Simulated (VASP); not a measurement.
# La16HO24 (a cell with a defect) in VASP: a series of runs

Runs on La16HO24 (a cell with a defect). Level: PBE. Tasks: single point.

Program: VASP 6.6.1. These are calculated values, not measurements. Logs are shortened: lines on timing, memory, paths and dates and some standing lists are left out, and cuts for length are marked.

## Step 1: The cell of the first run

The cell holds a defect, 41 atoms: a = 7.881 Å, b = 7.881 Å, c = 12.376 Å, α = 90.00°, β = 90.00°, γ = 120.00°.

## Step 2: Single point, PBE

Contents of INCAR:

```
SYSTEM = La16HO24
PREC = Accurate ; ENCUT = 520
EDIFF = 1E-7 ; ISMEAR = -1
SIGMA = 0.01 ; LREAL = Auto
LASPH = .True. ; NELM = 100
ALGO = Normal ; ISIF = 2
LWAVE = .False. ; LCHARG = .False.
GGA = PE ; NBANDS = 186
NELECT = 322.0
```

Contents of KPOINTS:

```
Automatic mesh
0
Gamma
  1 1 1
  0 0 0
```

Contents of POSCAR:

```
La16HO24
1.0
    7.8811453692     -0.0000000560      0.0000000000
   -3.9405726361      6.8252721287      0.0000000000
    0.0000000000      0.0000000000     12.3757188400
La O H
16 24 1
Direct
    0.3151867967      0.1572141869      0.3726940609
    0.1574887877      0.3148985043      0.1273862195
    0.3452237866      0.1721884236      0.8693698599
    0.1724978618      0.3448972316      0.6307824830
    0.3331292942      0.6661463715      0.3951106970
    0.1575282372      0.8417945125      0.1274041094
    0.3331151889      0.6661418371      0.8941877395
    0.1725002959      0.8267446020      0.6307805551
    0.8420941169      0.1571552155      0.3726915169
    0.6664672804      0.3328249958      0.1050597071
    0.8270534728      0.1722095964      0.8693639637
    0.6664430917      0.3327835184      0.6059323689
    0.8421232592      0.6840984533      0.3727052098
    0.6843863178      0.8417464488      0.1273986444
    0.8270568548      0.6540254727      0.8693585535
    0.6543545565      0.8267604295      0.6307744682
    0.3552535231      0.1772451797      0.1854633800
    0.1775376064      0.3549985889      0.3146185792
   -0.0001859413     -0.0005393538      0.0177375915
    0.3327673472      0.1659571778      0.6709369747
    0.1662779004      0.3324672992      0.8292119447
   -0.0002056588     -0.0004894613      0.4824192808
    0.3331368411      0.6661558452      0.1085321639
    0.1775783511      0.8217659017      0.3146454665
   -0.0423950729      0.4783885983     -0.0133340573
    0.3331231654      0.6661361268      0.6983894639
    0.1662783217      0.8329791791      0.8291879203
    0.0419591285      0.5205316689      0.5134723421
    0.8220329306      0.1771722852      0.1854618171
    0.6664764403      0.3328099624      0.3915068546
    0.5208675078      0.0416666434     -0.0133368263
    0.8332844385      0.1659542134      0.6709514952
    0.6664521179      0.3328125485      0.8017350721
    0.4787495872     -0.0426550681      0.5134780541
    0.8221017953      0.6440277599      0.1854788796
    0.6442939635      0.8216858606      0.3146451824
    0.5208968342      0.4784063947     -0.0133281853
    0.8332891826      0.6664782915      0.6709185677
    0.6668027159      0.8329867557      0.8291934111
    0.4786852634      0.5205190562      0.5134674641
   -0.0002107046     -0.0004997865      0.2501326770
```

Potentials or basis: VASP PAW PBE potentials, release 64 (La, O, H).

The run is started by

```
cat potpaw_PBE.64/La/POTCAR potpaw_PBE.64/O/POTCAR potpaw_PBE.64/H/POTCAR > POTCAR
mpirun -np 1 vasp_gam > vasp.out
```

OUTCAR:

```text
SYSTEM = La16HO24
   PREC = Accurate
   ENCUT = 520
   EDIFF = 1E-7
   ISMEAR = -1
   LREAL = Auto
   LASPH = .True.
   NELM = 100
   ISIF = 2
   GGA = PE
   NELECT = 322.0

 ion  position               nearest neighbor table
   1  0.315  0.157  0.373-  17 2.33  30 2.41  18 2.41  24 2.41  22 2.55
   2  0.157  0.315  0.127-  18 2.33  23 2.41  17 2.41  29 2.41  19 2.54
   3  0.345  0.172  0.869-  33 2.35  27 2.37  21 2.37  20 2.46  31 2.55  37 2.55  10 3.65
   4  0.172  0.345  0.631-  26 2.35  20 2.37  32 2.37  21 2.46  28 2.55  40 2.55   5 3.65
   5  0.333  0.666  0.395-  36 2.35  24 2.35  18 2.35  28 2.47  40 2.47  34 2.47  16 3.65   8 3.65
                             4 3.65
   6  0.158  0.842  0.127-  24 2.33  23 2.41  35 2.41  17 2.41  19 2.54
   7  0.333  0.666  0.894-  21 2.42  27 2.42  39 2.42  26 2.42  23 2.65  25 2.81  37 2.81  31 2.81

   8  0.173  0.827  0.631-  26 2.35  38 2.37  20 2.37  27 2.46  28 2.55  34 2.55   5 3.65
   9  0.842  0.157  0.373-  29 2.33  30 2.41  18 2.41  36 2.41  22 2.54
  10  0.666  0.333  0.105-  17 2.35  35 2.35  29 2.35  25 2.47  37 2.47  31 2.47  11 3.65  15 3.65
                             3 3.65
  11  0.827  0.172  0.869-  33 2.35  21 2.37  39 2.37  32 2.46  25 2.55  31 2.55  10 3.65
  12  0.666  0.333  0.606-  20 2.42  32 2.42  38 2.42  33 2.42  30 2.65  34 2.81  40 2.81  28 2.81

  13  0.842  0.684  0.373-  35 2.33  30 2.41  36 2.41  24 2.41  22 2.55
  14  0.684  0.842  0.127-  36 2.33  23 2.41  29 2.41  35 2.41  19 2.54
  15  0.827  0.654  0.869-  33 2.35  39 2.37  27 2.37  38 2.46  37 2.55  25 2.55  10 3.65
  16  0.654  0.827  0.631-  26 2.35  32 2.37  38 2.37  39 2.46  34 2.55  40 2.55   5 3.65
  17  0.355  0.177  0.185-   1 2.33  10 2.35   2 2.41   6 2.41
  18  0.178  0.355  0.315-   2 2.33   5 2.35   1 2.41   9 2.41
  19  1.000  0.999  0.018-   6 2.54   2 2.54  14 2.54
  20  0.333  0.166  0.671-   4 2.37   8 2.37  12 2.42   3 2.46
  21  0.166  0.332  0.829-  11 2.37   3 2.37   7 2.42   4 2.46
  22  1.000  1.000  0.482-   9 2.54   1 2.55  13 2.55
  23  0.333  0.666  0.109-   6 2.41  14 2.41   2 2.41   7 2.65
  24  0.178  0.822  0.315-   6 2.33   5 2.35   1 2.41  13 2.41
  25  0.958  0.478  0.987-  10 2.47  11 2.55  15 2.55   7 2.81
  26  0.333  0.666  0.698-   8 2.35  16 2.35   4 2.35   7 2.42
  27  0.166  0.833  0.829-   3 2.37  15 2.37   7 2.42   8 2.46
  28  0.042  0.521  0.513-   5 2.47   4 2.55   8 2.55  12 2.81
[... 10 lines left out ...]
  39  0.667  0.833  0.829-  15 2.37  11 2.37   7 2.42  16 2.46
  40  0.479  0.521  0.513-   5 2.47   4 2.55  16 2.55  12 2.81
  41  1.000  1.000  0.250-

  LATTYP: Found a hexagonal cell.
 ALAT       =     7.8811453692
 C/A-ratio  =     1.5702944509

  Lattice vectors:

 A1 = (   7.8811453692,  -0.0000000560,   0.0000000000)
 A2 = (  -3.9405726361,   6.8252721287,   0.0000000000)
 A3 = (   0.0000000000,   0.0000000000,  12.3757188400)

Analysis of symmetry for initial positions (statically):
=====================================================================
 Subroutine PRICEL returns:
 Original cell was already a primitive cell.

 Routine SETGRP: Setting up the symmetry group for a
 hexagonal supercell.

 Subroutine GETGRP returns: Found  1 space group operations
 (whereof  1 operations were pure point group operations)
 out of a pool of 24 trial point group operations.

The static configuration has the point symmetry C_1 .

Analysis of symmetry for dynamics (positions and initial velocities):
=====================================================================
 Subroutine PRICEL returns:
 Original cell was already a primitive cell.

 Routine SETGRP: Setting up the symmetry group for a
 hexagonal supercell.

 Subroutine GETGRP returns: Found  1 space group operations
 (whereof  1 operations were pure point group operations)
 out of a pool of 24 trial point group operations.

The dynamic configuration has the point symmetry C_1 .

 Subroutine INISYM returns: Found  1 space group operations
 (whereof  1 operations are pure point group operations),
 and found     1 'primitive' translations

----------------------------------------------------------------------------------------

                                     Primitive cell

  volume of cell :     665.7018

  direct lattice vectors                    reciprocal lattice vectors
     7.881145369 -0.000000056  0.000000000     0.126885111  0.073257152  0.000000000
    -3.940572636  6.825272129  0.000000000     0.000000001  0.146514305  0.000000000
     0.000000000  0.000000000 12.375718840     0.000000000  0.000000000  0.080803387

  length of vectors
     7.881145369  7.881145369 12.375718840     0.146514305  0.146514305  0.080803387

  position of ions in fractional coordinates (direct lattice)
     0.315186797  0.157214187  0.372694061
     0.157488788  0.314898504  0.127386220
     0.345223787  0.172188424  0.869369860
     0.172497862  0.344897232  0.630782483
     0.333129294  0.666146371  0.395110697
     0.157528237  0.841794513  0.127404109
[... 33 lines left out ...]
     0.478685263  0.520519056  0.513467464
     0.999789295  0.999500213  0.250132677

  ion indices of the primitive-cell ions
   primitive index   ion index
                 1           1
                 2           2
                 3           3
                 4           4
                 5           5
                 6           6
[... 33 lines left out ...]
                40          40
                41          41

----------------------------------------------------------------------------------------

 KPOINTS: Automatic mesh

Automatic generation of k-mesh.
 Grid dimensions read from file:
 generate k-points for:    1    1    1

 Generating k-lattice:

  Cartesian coordinates                     Fractional coordinates (reciprocal lattice)
     0.126885111  0.073257152  0.000000000     1.000000000 -0.000000000  0.000000000
     0.000000001  0.146514305  0.000000000     0.000000000  1.000000000  0.000000000
     0.000000000  0.000000000  0.080803387     0.000000000  0.000000000  1.000000000

  Length of vectors
     0.146514305  0.146514305  0.080803387

  Shift w.r.t. Gamma in fractional coordinates (k-lattice)
     0.000000000  0.000000000  0.000000000

 Subroutine IBZKPT returns following result:
 ===========================================

 Found      1 irreducible k-points:

 Following reciprocal coordinates:
            Coordinates               Weight
  0.000000  0.000000  0.000000      1.000000
   k-points           NKPTS =      1   k-points in BZ     NKDIM =      1   number of bands    NBANDS=    186
   number of dos      NEDOS =    301   number of ions     NIONS =     41
   total plane-waves  NPLWV = 345600
   dimension x,y,z NGX =    60 NGY =   60 NGZ =   96
   dimension x,y,z NGXF=   120 NGYF=  120 NGZF=  192
   ions per type =              16  24   1
   NGX,Y,Z   is equivalent  to a cutoff of  12.66, 12.66, 12.90 a.u.
   NGXF,Y,Z  is equivalent  to a cutoff of  25.31, 25.31, 25.79 a.u.
 SYSTEM =  La16HO24
   PREC   = accura    normal or accurate (medium, high low for compatibility)
   ISTART =      0    job   : 0-new  1-cont  2-samecut
   ICHARG =      2    charge: 1-file 2-atom 10-const
   ISPIN  =      1    spin polarized calculation?
   LNONCOLLINEAR =      F non collinear calculations
   LSORBIT =      F    spin-orbit coupling
   LASPH  =      T    aspherical Exc in radial PAW
   ENCUT  =  520.0 eV  38.22 Ry    6.18 a.u.  14.65 14.65 23.01*2*pi/ulx,y,z
   NELM   =    100;   NELMIN=  2; NELMDL= -5     # of ELM steps
   EDIFF  = 0.1E-06   stopping-criterion for ELM
   LREAL  =      T    real-space projection
   EDIFFG = 0.1E-05   stopping-criterion for IOM
   NSW    =      0    number of steps for IOM
   IBRION =     -1    ionic relax: 0-MD 1-quasi-New 2-CG
   NFREE  =      0    steps in history (QN), initial steepest desc. (CG)
   ISIF   =      2    stress and relaxation
   ISYM   =      2    0-nonsym 1-usesym 2-fastsym
   POTIM  = 0.5000    time-step for ionic-motion
   TEBEG  =    0.0;   TEEND  =   0.0 temperature during run
   PSTRESS=    0.0 pullay stress
   NELECT =     322.0000    total number of electrons
   NUPDOWN=      -1.0000    fix difference up-down
   EMIN   =  10.00;   EMAX   =-10.00  energy-range for DOS
   EFERMI =   0.00;   METHOD = LEGACY
   ISMEAR =    -1;   SIGMA  =   0.01  broadening in eV -4-tet -1-fermi 0-gaus
   EFERMI_NEDOS =   21; number of points for ismear=-14 and -15
   IALGO  =     38    algorithm
   IMIX   =      4    mixing-type and parameters
     AMIX     =   0.40;   BMIX     =  1.00
     AMIX_MAG =   1.60;   BMIX_MAG =  1.00
  volume/ion in A,a.u.               =      16.24       109.57
  Fermi-wavevector in a.u.,A,eV,Ry     =   1.285090  2.428468 22.469427  1.651456
  Thomas-Fermi vector in A             =   2.417245
   LORBIT       =      0    0 simple, 1 ext, 2 COOP (PROOUT), +10 PAW based schemes
   GGA     = PE    functional components
   LHFCALC =     F    Hartree Fock is set to
   AEXX    =    0.0000 exact exchange contribution
   IVDW    =     0    specifies the selected vdW correction
   LEPSILON=     F    determine dielectric tensor
   LRPA    =     F    only Hartree local field effects (RPA)
 non-spin polarized calculation
  energy-cutoff  :      520.00
  volume of cell :      665.70
 maximum number of plane-waves:      8979
 NGX is ok and might be reduce to    60

 number of electron     321.9999939 magnetization

 Free energy of the ion-electron system (eV)
  ---------------------------------------------------
  ext. energy  EPLUGINS =         0.00000000
  ---------------------------------------------------
  free energy    TOTEN  =      -327.42324727 eV

  energy without entropy =     -327.42324727  energy(sigma->0) =     -327.42324727

 E-fermi :   6.7461     XC(G=0): -10.4105

 val. band max:        6.4128014882   @ k =   0.0000   0.0000   0.0000
 cond. band min:       9.6930894114   @ k =   0.0000   0.0000   0.0000
 fundamental gap:      3.2802879232
 Fermi energy:         6.7461294254

 k-point     1 :       0.0000    0.0000    0.0000
  band No.  band energies     occupation
      1     -24.1005      2.00000
      2     -23.9763      2.00000
      3     -23.9474      2.00000
      4     -23.9472      2.00000
      5     -23.9213      2.00000
      6     -23.8862      2.00000
[... 165 lines left out ...]
    172      10.5531      0.00000
    173      10.5535      0.00000
 [bands above 173 left out]

------------------------ aborting loop because EDIFF is reached ----------------------------------------

  FORCE on cell =-STRESS in cart. coord.  units (eV):
  Direction    XX          YY          ZZ          XY          YZ          ZX
  --------------------------------------------------------------------------------------
  -------------------------------------------------------------------------------------
  Total       23.3961325     23.3841080     23.6319708     -0.0045995      0.0023099      0.0023824
  in kB       56.3086238     56.2796838     56.8762274     -0.0110698      0.0055595      0.0057339
  external PRESSURE =      56.4881783 kB  Pullay stress =       0.0000000 kB

 VOLUME and BASIS-vectors are now :
 -----------------------------------------------------------------------------
  energy-cutoff  :      520.00
  volume of cell :      665.70
      direct lattice vectors                 reciprocal lattice vectors
     7.881145369 -0.000000056  0.000000000     0.126885111  0.073257152  0.000000000
    -3.940572636  6.825272129  0.000000000     0.000000001  0.146514305  0.000000000
     0.000000000  0.000000000 12.375718840     0.000000000  0.000000000  0.080803387

 POSITION                                       TOTAL-FORCE (eV/Angst)
 -----------------------------------------------------------------------------------
      1.86452      1.07303      4.61236         0.001298      0.000817     -0.016278
      0.00031      2.14927      1.57650        -0.000064      0.000757      0.018875
      2.04224      1.17523     10.75908        -0.001908     -0.000453     -0.013719
      0.00039      2.35402      7.80639         0.000081     -0.002772      0.011819
      0.00044      4.54663      4.88978         0.000088     -0.000187     -0.023950
     -2.07565      5.74548      1.57672         0.000455     -0.000216      0.018170
[... 33 lines left out ...]
      1.72144      3.55268      6.35453        -0.005850      0.002531      0.003897
      3.94088      6.82186      3.09557         0.000380     -0.000288     -0.000525
 -----------------------------------------------------------------------------------
    total drift:                                0.001188      0.000521      0.004031

  FREE ENERGIE OF THE ION-ELECTRON SYSTEM (eV)
  ---------------------------------------------------
  free  energy   TOTEN  =      -327.4232472655 eV

  energy  without entropy=     -327.4232472655  energy(sigma->0) =     -327.42324727
```

Run time: 16 min. Hardware: 1 thread of Intel Xeon Platinum 8259CL at 2.50GHz (Skylake/Cascade Lake), shared host; peak memory 0.7 GiB.

Results:

| Item | Value |
| --- | --- |
| Free energy | -327.4232 eV |
| Largest force | 0.024 eV/Å |

Forces in eV/Å, atoms in the order of the input:
```
La   0.001  0.001 -0.016
La   0.000  0.001  0.019
La  -0.002  0.000 -0.014
La   0.000 -0.003  0.012
La   0.000  0.000 -0.024
La   0.000  0.000  0.018
La   0.001  0.000 -0.008
La  -0.002  0.002  0.011
La  -0.001  0.001 -0.016
La   0.000 -0.001  0.024
La   0.002 -0.002 -0.013
La   0.000 -0.001  0.006
La   0.000 -0.001 -0.017
La  -0.001  0.000  0.019
La   0.000  0.003 -0.013
La   0.002  0.001  0.012
O    0.008  0.002 -0.003
O   -0.001  0.009  0.003
O    0.000  0.002 -0.008
O   -0.001  0.000  0.000
O    0.000 -0.001  0.001
O    0.000  0.000  0.007
O    0.000  0.001 -0.003
O    0.009 -0.006  0.003
O   -0.004 -0.003 -0.005
O    0.000  0.000 -0.003
O   -0.001  0.002  0.001
O    0.006  0.003  0.004
O   -0.008  0.003 -0.003
O   -0.001  0.002  0.003
O    0.000  0.006 -0.004
O    0.001  0.001  0.000
O    0.000 -0.001  0.004
O    0.001 -0.007  0.006
O    0.000 -0.013 -0.003
O   -0.009 -0.006  0.002
O    0.005 -0.003 -0.005
O    0.000  0.003 -0.001
O    0.000  0.002  0.002
O   -0.006  0.003  0.004
H    0.000  0.000 -0.001
```

Levels at points of the mesh, in eV from the Fermi level:
| k point | band 158 | band 159 | band 160 | band 161 | band 162 | band 163 | band 164 | band 165 |
| --- | --- | --- | --- | --- | --- | --- | --- | --- |
| (0.00, 0.00, 0.00) | -1.04 | -0.99 | -0.99 | -0.33 | 2.95 | 2.95 | 3.36 | 3.36 |

Caveat: the k points lie up to 0.92 Å⁻¹ apart, too coarse for converged energies, forces and pressures; the cell carries a net charge on a neutralising background, which shifts energy and pressure; the cell is charged against a uniform background, so pressure and absolute levels hang on convention; spin-orbit coupling is left out, which moves the levels of the heavy elements.

(Continued in part 2 of 2.)
